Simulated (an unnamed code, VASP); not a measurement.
Cu3O2 in VASP and in the unnamed code

```
CELL_PARAMETERS angstrom
-1.97235 1.97235 3.86650
1.97235 -1.97235 3.86650
1.97235 1.97235 -3.86650
ATOMIC_POSITIONS crystal
Cu 0.25000 0.75000 0.50000
Cu 0.75000 0.25000 0.50000
Cu 0.00000 0.00000 0.00000
O 0.00000 0.50000 0.50000
O 0.50000 0.00000 0.50000
```

Alike in both runs: task single point; functional PBE; k mesh 14 × 14 × 14; occupations gaussian, width 0.15 eV; no spin polarisation.

|  | VASP | unnamed code |
| --- | --- | --- |
| version | VASP 6.6.1 | unnamed code |
| potentials or method | VASP PAW PBE potentials, release 64 (Cu, O) | scalar-relativistic, plane waves, PAW |
| plane-wave cutoff (eV) | 520 | 520 |
| valence electrons in the cell | 45 | 69 |

|  | VASP | unnamed code | unnamed code less VASP |
| --- | --- | --- | --- |
| gap on the k mesh at the Fermi level (eV) | none | none | - |
| pressure (GPa) | -3.2 | -3.8 | -0.52 |
| traceless stress, the component that is largest in VASP (GPa) | -12.23 | -12.52 | -0.290 |

A gap of «none» marks a metal or a gap that the smearing closes. VASP's potentials hold 45 valence electrons a cell and the unnamed code's 69, so a difference there can come from the potentials and not from the codes.

Cost of the runs:

- unnamed code: 22 s of wall time on 4 threads of an Arm Neoverse V2, started by `dft run input.yaml --threads 4 --pin off --max-ram 8192MiB --backend cpu --events-out ev --progress --plain --runs-dir out`.

Each run was timed once on a shared host, so it is rough. A time includes anything else that the run computed. The unnamed code was a development build. These times show the scale of the cost.
